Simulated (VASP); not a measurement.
Crystal: Ag.

```
Ag
1.0
     2.75145    0.00000    0.00000
     0.00000    2.75145    0.00000
     0.00000    0.00000    2.75145
Ag
1
Direct
  0.00000 0.00000 0.00000
```

This isn't the form of Ag at room conditions, which is fcc.

Base run:

- Program: VASP 6.6.1
- Functional: PBEsol
- Potentials or basis: VASP PAW PBE potentials, release 64 (Ag)
- Cutoff: 520 eV
- k mesh: 12 × 12 × 12
- Occupations: fermi-dirac, width 0.05 eV
- Spin: no spin polarisation

Its results: band gap on the k mesh zero (an odd number of electrons rules out a gap without spin polarisation); pressure -5.3 GPa.

Question: After a change of settings the same cell gave: band gap on the k mesh zero (an odd number of electrons rules out a gap without spin polarisation); pressure -2.6 GPa. Which change was it?
A. functional from PBEsol to r2SCAN
B. further incar settings from ALGO = Normal; EDIFF = 1e-08; NBANDS = 12 to ALGO = Normal; EDIFF = 1e-06; NBANDS = 12
C. functional from PBEsol to LDA; potentials or basis from VASP PAW PBE potentials, release 64 (Ag) to VASP PAW LDA potentials, release 64 (Ag)

Answer: A.

Caveats: the PAW data sets were made with another functional, which shifts forces and pressure a little; the cell stands under tension (at least some runs).

Cost: 4 timed runs behind this needed 10 to 56 s of wall time each, on one MPI rank of Intel Xeon Platinum 8375C (Ice Lake). Among them: PBEsol single point, 11 s. Launch command: `mpirun -np 1 vasp_std > vasp.out`. The hosts were shared with other jobs.
